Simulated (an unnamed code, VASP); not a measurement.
BaLiF3: VASP beside the unnamed code

INCAR

```
PREC = Accurate
ENCUT = 1350
EDIFF = 1E-6
ISMEAR = 0
SIGMA = 0.05
LREAL = F
LASPH = T
NELM = 120
ALGO = Normal
ISIF = 2
LWAVE = F
LCHARG = F
NBANDS = 25
GGA_COMPAT = F
```

KPOINTS

```
Automatic mesh
0
Gamma
  6 6 6
```

Contents of POSCAR:

```
BaLiF3
1.0
    3.9885816400      0.0000000000      0.0000000000
    0.0000000000      3.9885816400      0.0000000000
    0.0000000000      0.0000000000      3.8689241908
Ba Li F
1 1 3
Direct
    0.0000000000      0.0000000000      0.0000000000
    0.5000000000      0.5000000000      0.5000000000
    0.0000000000      0.5000000000      0.5000000000
    0.5000000000      0.5000000000      0.0000000000
    0.5000000000      0.0000000000      0.5000000000
```

Input for the unnamed code:

```yaml
crystal:
  lattice:
    - [3.98858164, 0.0, 0.0]
    - [0.0, 3.98858164, 0.0]
    - [0.0, 0.0, 3.8689241908]
  atoms:
    - { symbol: Ba, position: [0.0, 0.0, 0.0] }
    - { symbol: Li, position: [0.5, 0.5, 0.5] }
    - { symbol: F, position: [0.0, 0.5, 0.5] }
    - { symbol: F, position: [0.5, 0.5, 0.0] }
    - { symbol: F, position: [0.5, 0.0, 0.5] }
basis:
  ecutwfc: 420
kpoints:
  mp_grid: { grid: [6, 6, 6] }
hamiltonian:
  xc: lda
scf:
  occupations: { method: gaussian, width: 0.05 }
output:
  forces: true
  stress: true
  eigenvalues: true
```

Change from the starting cell: strain +0.000 along x and y, -0.030 along z, atoms carried along.

Alike in both runs: task single point; functional LDA; k mesh 6 × 6 × 6; occupations gaussian, width 0.05 eV; no spin polarisation.

|  | VASP | unnamed code |
| --- | --- | --- |
| version | VASP 6.6.1 | unnamed code |
| potentials or method | VASP PAW LDA potentials, release 64 (Ba_sv, Li_sv, F_h) | scalar-relativistic, plane waves, PAW |
| plane-wave cutoff (eV) | 1350 | 420 |
| valence electrons in the cell | 34 | 34 |

|  | VASP | unnamed code | unnamed code less VASP |
| --- | --- | --- | --- |
| gap on the k mesh at the Fermi level (eV) | 6.35 | 6.44 | +0.092 |
| least direct gap on the mesh (eV) | 6.35 | 6.44 | +0.092 |
| pressure (GPa) | -2.9 | -3.8 | -0.94 |
| traceless stress, the component that is largest in VASP (GPa) | 1.98 | 1.76 | -0.220 |

LDA's correlation is that of Perdew and Zunger in VASP and of Perdew and Wang (1992) in the unnamed code.

Spin-orbit coupling is off throughout.
